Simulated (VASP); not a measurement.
Set up this calculation in VASP 6.6.1, as the native input.

- Task: single point
- Functional: PBEsol
- Potentials or basis: VASP PAW PBE potentials, release 64 (Ti_sv, Si)
- Cutoff: 520 eV
- k mesh: 18 × 18 × 18
- Occupations: gaussian, width 0.15 eV
- Spin: no spin polarisation
- Dipole correction: no
- Further INCAR settings: ALGO = Normal; EDIFF = 1e-07; NBANDS = 17

The structure of TiSi2 lies in POSCAR:

```
TiSi2
1.0
   -1.4670366439      1.6941809679      4.1669871775
    1.4670366439     -1.6941809679      4.1669871775
    1.4670366439      1.6941809679     -4.1669871775
Ti Si
1 2
Direct
    0.0000000000      0.0000000000      0.0000000000
    0.3123890226      0.3123890226      0.0000000000
    0.6876109774      0.6876109774      0.0000000000
```

This cell differs from its parent crystal: atoms shifted along a free coordinate.

The input as run:

INCAR

```
SYSTEM = TiSi2
PREC = Accurate
ENCUT = 520
EDIFF = 1E-7
ISMEAR = 0
SIGMA = 0.15
LREAL = .FALSE.
LASPH = .TRUE.
NELM = 100
ALGO = Normal
ISIF = 2
LWAVE = .FALSE.
LCHARG = .FALSE.
GGA = PS
NBANDS = 17
```

KPOINTS

```
regular mesh
0
G
  18 18 18
  0 0 0
```

Potentials or basis: VASP PAW PBE potentials, release 64 (Ti_sv, Si).

Launch:

```sh
$ cat potpaw_PBE.64/Ti_sv/POTCAR potpaw_PBE.64/Si/POTCAR > POTCAR
$ mpirun -np 1 vasp_std > vasp.out
```

Results of the run:

```yaml
Pressure: 2.1 GPa
Largest_force: 1.501 eV/Å
Band_gap_on_the_k_mesh: zero (bands 10 and 11 overlap by 2.07 eV)
```

Caveat: the cell differs from its parent crystal (atoms shifted along a free coordinate); the stress differs along the axes, from -1 to 4 GPa; the PAW data sets were made with another functional, which shifts forces and pressure a little.

Run time: 18 min on 1 thread of Intel(R) Xeon(R) 6975P-C (Granite Rapids), with other jobs on the host, peak memory 0.68 GiB.
